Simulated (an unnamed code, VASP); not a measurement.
# NiO2: VASP beside the unnamed code

```
Ni O
1.0
     2.78000    0.00000    0.00000
    -1.39000    2.40755    0.00000
     0.00000    0.00000    4.58728
Ni O
1 2
Direct
  0.00000 0.00000 0.50000
  0.33333 0.66667 0.29396
  0.66667 0.33333 0.70604
```

Alike in both runs: task single point; functional PBEsol; k mesh 11 × 11 × 6; occupations fermi-dirac, width 0.05 eV; collinear spin.

|  | VASP | unnamed code |
| --- | --- | --- |
| version | VASP 6.6.1 | unnamed code |
| potentials or method | VASP PAW PBE potentials, release 64 (Ni_sv_GW, O) | unnamed-code PAW |
| plane-wave cutoff (eV) | 700 | 420 |
| valence electrons in the cell | 30 | 30 |

The unnamed code gave:

* gap on the k mesh at the Fermi level (eV): 0.91
* least direct gap on the mesh (eV): 1.18
* pressure (GPa): -0.7
* traceless stress, the component that is largest in VASP (GPa): -0.71
* rms of the force components (eV/Å): 0.098
* net moment per atom (μB): 0.00

Problem. What did VASP give for the same quantities?

Solution. gap on the k mesh at the Fermi level (eV): 0.90; least direct gap on the mesh (eV): 1.18; pressure (GPa): -0.8; traceless stress, the component that is largest in VASP (GPa): -1.17; rms of the force components (eV/Å): 0.078; net moment per atom (μB): 0.00.

VASP's potentials were made for PBE, not for PBEsol. Atom by atom the forces differ by 0.020 eV/Å (rms over components). With one functional, cell and mesh, what is left measures potentials, basis and numerics.

Noted on the unnamed code's run: odd divisions of the mesh miss points on the zone boundary, where band edges often lie, so the gap on the mesh can be too wide.

Time and hardware:

- unnamed code: 3.7 s of wall time on 2 threads of an Arm Neoverse V2, started by `dft run input.yaml --threads 2 --pin off --max-ram 5632MiB --backend cpu --events-out ev --progress --plain --runs-dir out`.

Each run was timed once on a shared host, so it is rough. A time includes anything else that the run computed. The unnamed code was a development build. These times show the scale of the cost.
